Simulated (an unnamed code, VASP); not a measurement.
# One calculation of SnO2, two programs

File INCAR:

```
PREC = Accurate ; ENCUT = 520
EDIFF = 1E-7 ; ISMEAR = 0
SIGMA = 0.05 ; LREAL = F
LASPH = T ; NELM = 60
ALGO = Normal ; ISIF = 2
LWAVE = F ; LCHARG = F
GGA = CA ; NBANDS = 64
```

The input KPOINTS:

```
regular mesh
0
Gamma
  6 6 6
```

POSCAR

```
SnO2
1.0
    4.4946872069      0.0000000000      0.0000000000
    0.0000000000      5.8966274022      0.0000000000
    0.0000000000      0.0000000000      4.9727779781
Sn O
4 8
Direct
    0.5000000000      0.6673419135      0.7500000000
    0.0000000000      0.8326580865      0.2500000000
    0.5000000000      0.3326580865      0.2500000000
    0.0000000000      0.1673419135      0.7500000000
    0.7309254637      0.6050162923      0.0776916535
    0.2309254637      0.8949837077      0.9223083465
    0.7690745363      0.8949837077      0.5776916535
    0.2690745363      0.6050162923      0.4223083465
    0.7309254637      0.3949837077      0.5776916535
    0.2309254637      0.1050162923      0.4223083465
    0.7690745363      0.1050162923      0.0776916535
    0.2690745363      0.3949837077      0.9223083465
```

Input for the unnamed code:

```yaml
crystal:
  lattice:
    - [4.4946872069, 0.0, 0.0]
    - [0.0, 5.8966274022, 0.0]
    - [0.0, 0.0, 4.9727779781]
  atoms:
    - { symbol: Sn, position: [0.5, 0.6673419135, 0.75] }
    - { symbol: Sn, position: [0.0, 0.8326580865, 0.25] }
    - { symbol: Sn, position: [0.5, 0.3326580865, 0.25] }
    - { symbol: Sn, position: [0.0, 0.1673419135, 0.75] }
    - { symbol: O, position: [0.7309254637, 0.6050162923, 0.0776916535] }
    - { symbol: O, position: [0.2309254637, 0.8949837077, 0.9223083465] }
    - { symbol: O, position: [0.7690745363, 0.8949837077, 0.5776916535] }
    - { symbol: O, position: [0.2690745363, 0.6050162923, 0.4223083465] }
    - { symbol: O, position: [0.7309254637, 0.3949837077, 0.5776916535] }
    - { symbol: O, position: [0.2309254637, 0.1050162923, 0.4223083465] }
    - { symbol: O, position: [0.7690745363, 0.1050162923, 0.0776916535] }
    - { symbol: O, position: [0.2690745363, 0.3949837077, 0.9223083465] }
basis:
  ecutwfc: 520.0
kpoints:
  mp_grid: { grid: [6, 6, 6] }
hamiltonian:
  xc: lda
  pseudopotentials: { kind: paw, paw: { folder: soft_1 } }
scf:
  occupations: { method: gaussian, width: 0.05 }
output:
  forces: true
  stress: true
  eigenvalues: true
```

Change from the starting cell: volume 10.983 Å^3 an atom, stretch along b over the lengths across it, relative to the relaxed cell 1.0835.

Alike in both runs: task single point; functional LDA; k mesh 6 × 6 × 6; occupations gaussian, width 0.05 eV; no spin polarisation.

|  | VASP | unnamed code |
| --- | --- | --- |
| version | VASP 6.6.1 | unnamed code |
| potentials or method | VASP PAW LDA potentials, release 64 (Sn_d, O) | scalar-relativistic, plane waves, PAW |
| plane-wave cutoff (eV) | 520 | 520 |
| valence electrons in the cell | 104 | 104 |

```csv
,VASP,unnamed code,unnamed code less VASP
gap on the k mesh at the Fermi level (eV),2.16,2.13,-0.031
least direct gap on the mesh (eV),2.16,2.13,-0.033
pressure (GPa),16.5,14.8,-1.77
"traceless stress, the component that is largest in VASP (GPa)",-10.89,-10.66,+0.232
rms of the force components (eV/Å),0.363,0.339,-0.0241
```

The unnamed code warns that its potentials were made for another functional, while VASP's fit it. LDA's correlation is that of Perdew and Zunger in VASP and of Perdew and Wang (1992) in the unnamed code. Atom by atom the forces differ by 0.028 eV/Å (rms over components).

Run times:

|  | unnamed code | VASP |
| --- | --- | --- |
| wall time | 24 s | not given |
| run on | 4 threads | 1 core |
| processor | Arm Neoverse N1 | Intel Xeon Platinum 8488C (Sapphire Rapids) |
| launch command | `dft run input.yaml --threads 4 --pin off --max-ram 8192MiB --backend cpu --events-out ev --progress --plain --runs-dir out` | `mpirun -np 1 vasp_std > vasp.out` |

Each run was timed once on a host shared with other jobs, which can slow it. A run may also have computed things that aren't shown. The unnamed code was a development build.
